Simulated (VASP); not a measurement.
# K (Fm-3m) in VASP: notebook

The runs below take K through single point, with LDA.

All numbers are computed with VASP 6.6.1; they aren't measurements. Logs are shortened: lines on timing, memory, paths and dates and some standing lists are left out, and cuts for length are marked.

## 1. The cell of the first run

The structure is cubic, space group Fm-3m (No. 225). Conventional cell: a = 6.186 Å, b = 6.186 Å, c = 6.186 Å, α = 90.00°, β = 90.00°, γ = 90.00°. K (site symmetry m-3m) has 12 K at 4.37 Å within 5.7 Å.

This isn't the form of K at room conditions, which is bcc.

## 2. Single point, LDA (59.19 Å³/atom)

File INCAR:

```
SYSTEM = K
ALGO = Normal ; EDIFF = 1E-6
ENCUT = 520 ; GGA = CA
ISIF = 2 ; ISMEAR = -1
LASPH = .True. ; LCHARG = .False.
LREAL = .False. ; LWAVE = .False.
NBANDS = 10 ; NELM = 60
PREC = Accurate ; SIGMA = 0.08
```

File KPOINTS:

```
k-points
0
Gamma
  12 12 12
  0 0 0
```

File POSCAR:

```
K
1.0
    0.0000000000      3.0931071270      3.0931071270
    3.0931071270      0.0000000000      3.0931071270
    3.0931071270      3.0931071270      0.0000000000
K
1
Direct
    0.0000000000      0.0000000000      0.0000000000
```

Potentials or basis: VASP PAW LDA potentials, release 64 (K_sv).

Command:

```console
$ cat potpaw_LDA.64/K_sv/POTCAR > POTCAR
$ mpirun -np 1 vasp_std > vasp.out
```

OUTCAR:

```text
SYSTEM = K
   EDIFF = 1E-6
   ENCUT = 520
   GGA = CA
   ISIF = 2
   ISMEAR = -1
   LASPH = .True.
   LREAL = .False.
   NELM = 60
   PREC = Accurate

 ion  position               nearest neighbor table
   1  0.000  0.000  0.000-

  LATTYP: Found a face centered cubic cell.
 ALAT       =     6.1862142540

  Lattice vectors:

 A1 = (   0.0000000000,   3.0931071270,   3.0931071270)
 A2 = (   3.0931071270,   0.0000000000,   3.0931071270)
 A3 = (   3.0931071270,   3.0931071270,   0.0000000000)

Analysis of symmetry for initial positions (statically):
=====================================================================
 Subroutine PRICEL returns:
 Original cell was already a primitive cell.

 Routine SETGRP: Setting up the symmetry group for a
 face centered cubic supercell.

 Subroutine GETGRP returns: Found 48 space group operations
 (whereof 48 operations were pure point group operations)
 out of a pool of 48 trial point group operations.

The static configuration has the point symmetry O_h .

Analysis of symmetry for dynamics (positions and initial velocities):
=====================================================================
 Subroutine PRICEL returns:
 Original cell was already a primitive cell.

 Routine SETGRP: Setting up the symmetry group for a
 face centered cubic supercell.

 Subroutine GETGRP returns: Found 48 space group operations
 (whereof 48 operations were pure point group operations)
 out of a pool of 48 trial point group operations.

The dynamic configuration has the point symmetry O_h .

 Subroutine INISYM returns: Found 48 space group operations
 (whereof 48 operations are pure point group operations),
 and found     1 'primitive' translations

----------------------------------------------------------------------------------------

                                     Primitive cell

  volume of cell :      59.1854

  direct lattice vectors                    reciprocal lattice vectors
     0.000000000  3.093107127  3.093107127    -0.161649752  0.161649752  0.161649752
     3.093107127  0.000000000  3.093107127     0.161649752 -0.161649752  0.161649752
     3.093107127  3.093107127  0.000000000     0.161649752  0.161649752 -0.161649752

  length of vectors
     4.374314049  4.374314049  4.374314049     0.279985584  0.279985584  0.279985584

  position of ions in fractional coordinates (direct lattice)
     0.000000000  0.000000000  0.000000000

  ion indices of the primitive-cell ions
   primitive index   ion index
                 1           1

----------------------------------------------------------------------------------------

 KPOINTS: k-points

Automatic generation of k-mesh.
 Grid dimensions read from file:
 generate k-points for:   12   12   12

 Generating k-lattice:

  Cartesian coordinates                     Fractional coordinates (reciprocal lattice)
    -0.013470813  0.013470813  0.013470813     0.083333333  0.000000000  0.000000000
     0.013470813 -0.013470813  0.013470813     0.000000000  0.083333333  0.000000000
     0.013470813  0.013470813 -0.013470813     0.000000000  0.000000000  0.083333333

  Length of vectors
     0.023332132  0.023332132  0.023332132

  Shift w.r.t. Gamma in fractional coordinates (k-lattice)
     0.000000000  0.000000000  0.000000000

 Subroutine IBZKPT returns following result:
 ===========================================

 Found     72 irreducible k-points:

 Following reciprocal coordinates:
            Coordinates               Weight
  0.000000  0.000000  0.000000      1.000000
  0.083333  0.000000  0.000000      8.000000
  0.166667  0.000000  0.000000      8.000000
  0.250000  0.000000  0.000000      8.000000
  0.333333  0.000000  0.000000      8.000000
  0.416667  0.000000  0.000000      8.000000
[... 16 lines left out ...]
  0.500000  0.166667  0.000000     24.000000
 -0.416667  0.166667  0.000000     24.000000
 [... further k-points ...]
   k-points           NKPTS =     72   k-points in BZ     NKDIM =     72   number of bands    NBANDS=     10
   number of dos      NEDOS =    301   number of ions     NIONS =      1
   total plane-waves  NPLWV =  46656
   dimension x,y,z NGX =    36 NGY =   36 NGZ =   36
   dimension x,y,z NGXF=    72 NGYF=   72 NGZF=   72
   ions per type =               1
   NGX,Y,Z   is equivalent  to a cutoff of  13.68, 13.68, 13.68 a.u.
   NGXF,Y,Z  is equivalent  to a cutoff of  27.36, 27.36, 27.36 a.u.
 SYSTEM =  K
   PREC   = accura    normal or accurate (medium, high low for compatibility)
   ISTART =      0    job   : 0-new  1-cont  2-samecut
   ICHARG =      2    charge: 1-file 2-atom 10-const
   ISPIN  =      1    spin polarized calculation?
   LNONCOLLINEAR =      F non collinear calculations
   LSORBIT =      F    spin-orbit coupling
   LASPH  =      T    aspherical Exc in radial PAW
   ENCUT  =  520.0 eV  38.22 Ry    6.18 a.u.   8.13  8.13  8.13*2*pi/ulx,y,z
   NELM   =     60;   NELMIN=  2; NELMDL= -5     # of ELM steps
   EDIFF  = 0.1E-05   stopping-criterion for ELM
   LREAL  =      F    real-space projection
   EDIFFG = 0.1E-04   stopping-criterion for IOM
   NSW    =      0    number of steps for IOM
   IBRION =     -1    ionic relax: 0-MD 1-quasi-New 2-CG
   NFREE  =      0    steps in history (QN), initial steepest desc. (CG)
   ISIF   =      2    stress and relaxation
   ISYM   =      2    0-nonsym 1-usesym 2-fastsym
   POTIM  = 0.5000    time-step for ionic-motion
   TEBEG  =    0.0;   TEEND  =   0.0 temperature during run
   PSTRESS=    0.0 pullay stress
   NELECT =       9.0000    total number of electrons
   NUPDOWN=      -1.0000    fix difference up-down
   EMIN   =  10.00;   EMAX   =-10.00  energy-range for DOS
   EFERMI =   0.00;   METHOD = LEGACY
   ISMEAR =    -1;   SIGMA  =   0.08  broadening in eV -4-tet -1-fermi 0-gaus
   EFERMI_NEDOS =   21; number of points for ismear=-14 and -15
   IALGO  =     38    algorithm
   IMIX   =      4    mixing-type and parameters
     AMIX     =   0.40;   BMIX     =  1.00
     AMIX_MAG =   1.60;   BMIX_MAG =  1.00
  volume/ion in A,a.u.               =      59.19       399.40
  Fermi-wavevector in a.u.,A,eV,Ry     =   0.873811  1.651263 10.388663  0.763545
  Thomas-Fermi vector in A             =   1.993254
   LORBIT       =      0    0 simple, 1 ext, 2 COOP (PROOUT), +10 PAW based schemes
   GGA     = CA    functional components
   LHFCALC =     F    Hartree Fock is set to
   AEXX    =    0.0000 exact exchange contribution
   IVDW    =     0    specifies the selected vdW correction
   LEPSILON=     F    determine dielectric tensor
   LRPA    =     F    only Hartree local field effects (RPA)
 non-spin polarized calculation
  energy-cutoff  :      520.00
  volume of cell :       59.19
 maximum number of plane-waves:      1639
 NGX is ok and might be reduce to    36

 number of electron       9.0000001 magnetization

 Free energy of the ion-electron system (eV)
  ---------------------------------------------------
  ext. energy  EPLUGINS =         0.00000000
  ---------------------------------------------------
  free energy    TOTEN  =        -1.16697900 eV

  energy without entropy =       -1.15239232  energy(sigma->0) =       -1.15968566

 E-fermi :   0.2007     XC(G=0):  -6.4579

 val. band max:        0.1946806728   @ k =  -0.4167   0.0833   0.0000
 cond. band min:       0.2926234434   @ k =   0.5000   0.3333   0.0833
 fundamental gap:      0.0979427706
 Fermi energy:         0.2006744485

 k-point     1 :       0.0000    0.0000    0.0000
  band No.  band energies     occupation
      1     -31.4965      2.00000
      2     -15.1528      2.00000
      3     -15.1528      2.00000
      4     -15.1528      2.00000
      5      -2.2841      2.00000
      6       4.4789      0.00000
      7       4.4789      0.00000
      8       4.4789      0.00000
      9       5.8851      0.00000
     10       5.8851      0.00000

 k-point     2 :       0.0833    0.0000    0.0000
  band No.  band energies     occupation
      1     -31.4958      2.00000
      2     -15.1629      2.00000
      3     -15.1541      2.00000
      4     -15.1541      2.00000
      5      -2.1853      2.00000
      6       4.2518      0.00000
      7       4.5210      0.00000
      8       4.5210      0.00000
      9       5.8048      0.00000
     10       5.8048      0.00000

 k-point     3 :       0.1667    0.0000    0.0000
  band No.  band energies     occupation
      1     -31.4937      2.00000
      2     -15.1905      2.00000
      3     -15.1577      2.00000
      4     -15.1577      2.00000
      5      -1.8953      2.00000
      6       3.7103      0.00000
      7       4.5967      0.00000
      8       4.5967      0.00000
      9       5.6847      0.00000
     10       5.6847      0.00000

 k-point     4 :       0.2500    0.0000    0.0000
  band No.  band energies     occupation
      1     -31.4909      2.00000
      2     -15.2278      2.00000
      3     -15.1626      2.00000
      4     -15.1626      2.00000
      5      -1.4325      2.00000
      6       3.0332      0.00000
      7       4.5691      0.00000
      8       4.5691      0.00000
      9       5.7735      0.00000
     10       5.7735      0.00000

 k-point     5 :       0.3333    0.0000    0.0000
  band No.  band energies     occupation
      1     -31.4881      2.00000
      2     -15.2645      2.00000
      3     -15.1675      2.00000
      4     -15.1675      2.00000
      5      -0.8268      1.99999
      6       2.2943      0.00000
      7       4.4304      0.00000
      8       4.4304      0.00000
      9       6.1284      0.00000
     10       6.1284      0.00000

 k-point     6 :       0.4167    0.0000    0.0000
  band No.  band energies     occupation
      1     -31.4861      2.00000
      2     -15.2911      2.00000
      3     -15.1710      2.00000
      4     -15.1710      2.00000
      5      -0.1234      1.96578
      6       1.5251      0.00000
      7       4.3041      0.00000
      8       4.3041      0.00000
      9       6.5742      0.00000
     10       6.5778      0.00000
[... 183 lines left out ...]
 k-point    21 :       0.3333    0.1667    0.0000
  band No.  band energies     occupation
      1     -31.4882      2.00000
      2     -15.2434      2.00000
      3     -15.1780      2.00000
      4     -15.1775      2.00000
      5      -0.9310      2.00000
      6       2.8080      0.00000
      7       3.9000      0.00000
      8       4.6838      0.00000
      9       5.3101      0.00000
     10       6.4107      0.00000

 k-point    22 :       0.4167    0.1667    0.0000
  band No.  band energies     occupation
      1     -31.4859      2.00000
      2     -15.2698      2.00000
      3     -15.1863      2.00000
      4     -15.1806      2.00000
      5      -0.3031      1.99632
      6       2.1564      0.00000
      7       3.6586      0.00000
      8       4.5923      0.00000
      9       5.7225      0.00000
     10       6.7333      0.00000

 k-point    23 :       0.5000    0.1667    0.0000
  band No.  band energies     occupation
      1     -31.4844      2.00000
      2     -15.2854      2.00000
      3     -15.1941      2.00000
      4     -15.1807      2.00000
      5       0.4111      0.13445
      6       1.4371      0.00000
      7       3.5301      0.00000
      8       4.5088      0.00000
      9       6.0490      0.00000
     10       6.8718      0.00000

 k-point    24 :      -0.4167    0.1667    0.0000
  band No.  band energies     occupation
      1     -31.4842      2.00000
      2     -15.2867      2.00000
      3     -15.1989      2.00000
      4     -15.1777      2.00000
      5       0.6513      0.00713
      6       1.2083      0.00001
      7       3.4626      0.00000
      8       4.4925      0.00000
      9       6.3166      0.00000
     10       6.5070      0.00000

 [... further k-points ...]

------------------------ aborting loop because EDIFF is reached ----------------------------------------

  FORCE on cell =-STRESS in cart. coord.  units (eV):
  Direction    XX          YY          ZZ          XY          YZ          ZX
  --------------------------------------------------------------------------------------
  -------------------------------------------------------------------------------------
  Total        0.1555301      0.1555301      0.1555301      0.0000000     -0.0000000     -0.0000000
  in kB        4.2102718      4.2102718      4.2102718      0.0000000     -0.0000000     -0.0000000
  external PRESSURE =       4.2102718 kB  Pullay stress =       0.0000000 kB

 VOLUME and BASIS-vectors are now :
 -----------------------------------------------------------------------------
  energy-cutoff  :      520.00
  volume of cell :       59.19
      direct lattice vectors                 reciprocal lattice vectors
     0.000000000  3.093107127  3.093107127    -0.161649752  0.161649752  0.161649752
     3.093107127  0.000000000  3.093107127     0.161649752 -0.161649752  0.161649752
     3.093107127  3.093107127  0.000000000     0.161649752  0.161649752 -0.161649752

 POSITION                                       TOTAL-FORCE (eV/Angst)
 -----------------------------------------------------------------------------------
      0.00000      0.00000      0.00000        -0.000000      0.000000      0.000000
 -----------------------------------------------------------------------------------
    total drift:                               -0.000000      0.000000      0.000000

  FREE ENERGIE OF THE ION-ELECTRON SYSTEM (eV)
  ---------------------------------------------------
  free  energy   TOTEN  =        -1.1669789988 eV

  energy  without entropy=       -1.1523923225  energy(sigma->0) =       -1.15968566
```

It took 29 s on 1 thread of Intel Xeon Platinum 8275CL at 3.00GHz (Skylake/Cascade Lake), shared host; peak memory 0.18 GiB.

Results:

* Free energy: -1.1670 eV
* Pressure: 0.4 GPa
* Band gap on the k mesh: zero (an odd number of electrons rules out a gap without spin polarisation)

## 3. Single point, LDA (59.19 Å³/atom)

File INCAR:

```
ALGO = Normal ; EDIFF = 1E-6
ENCUT = 520 ; GGA = CA
ISIF = 2 ; ISMEAR = -1
LASPH = True ; LCHARG = False
LREAL = False ; LWAVE = False
NBANDS = 10 ; NELM = 80
PREC = Accurate ; SIGMA = 0.08
```

File KPOINTS:

```
k-points
0
Gamma
  12 12 12
```

POSCAR is that of step 2.

Potentials or basis: VASP PAW LDA potentials, release 64 (K_sv).

Command:

```console
$ cat potpaw_LDA.64/K_sv/POTCAR > POTCAR
$ mpirun -np 1 vasp_std > vasp.out
```

Wall time 26 s (1 thread of Intel Xeon Platinum 8275CL at 3.00GHz (Skylake/Cascade Lake), shared host); peak memory 0.19 GiB.

The run converged. Its results:

```yaml
Free_energy: -1.1670 eV
Pressure: 0.4 GPa
Band_gap_on_the_k_mesh: zero (an odd number of electrons rules out a gap without spin polarisation)
```

Levels at points of the mesh, in eV from the Fermi level:
| k point | band 3 | band 4 | band 5 | band 6 | band 7 | band 8 |
| --- | --- | --- | --- | --- | --- | --- |
| (0.00, 0.00, 0.00) | -15.35 | -15.35 | -2.48 | 4.28 | 4.28 | 4.28 |
| (0.50, 0.00, 0.00) | -15.37 | -15.37 | 0.26 | 0.72 | 4.06 | 4.06 |
| (0.50, 0.50, 0.00) | -15.41 | -15.41 | 0.80 | 1.69 | 2.21 | 5.73 |

## 4. Single point, LDA

File INCAR:

```
SYSTEM = K
PREC = Accurate
ENCUT = 520
EDIFF = 1E-7
ISMEAR = -1
SIGMA = 0.08
LREAL = .False.
LASPH = .True.
NELM = 100
ALGO = Normal
ISIF = 2
LWAVE = .False.
LCHARG = .False.
NBANDS = 10
```

File KPOINTS:

```
Automatic mesh
0
Gamma
  12 12 12
  0 0 0
```

POSCAR is that of step 3.

Command:

```console
$ cat potpaw_LDA.64/K_sv/POTCAR > POTCAR
$ mpirun -np 1 vasp_std > vasp.out
```

Run time: 29 s. Hardware: 1 thread of Intel Xeon Platinum 8275CL at 3.00GHz (Skylake/Cascade Lake), shared host; peak memory 0.18 GiB.

Results (log left out):

| Item | Value |
| --- | --- |
| Free energy | -1.1670 eV |
| Pressure | 0.4 GPa |
| Band gap on the k mesh | zero (an odd number of electrons rules out a gap without spin polarisation) |

Levels at points of the mesh, in eV from the Fermi level:
| k point | band 2 | band 3 | band 4 | band 5 | band 6 | band 7 | band 8 | band 9 |
| --- | --- | --- | --- | --- | --- | --- | --- | --- |
| (0.00, 0.00, 0.00) | -15.35 | -15.35 | -15.35 | -2.48 | 4.28 | 4.28 | 4.28 | 5.68 |
| (0.50, 0.00, 0.00) | -15.50 | -15.37 | -15.37 | 0.26 | 0.72 | 4.06 | 4.06 | 6.61 |
| (0.50, 0.50, 0.00) | -15.49 | -15.41 | -15.41 | 0.80 | 1.69 | 2.21 | 5.73 | 5.73 |

The gap in the log of VASP goes by the Fermi energy; the results here count the filled bands.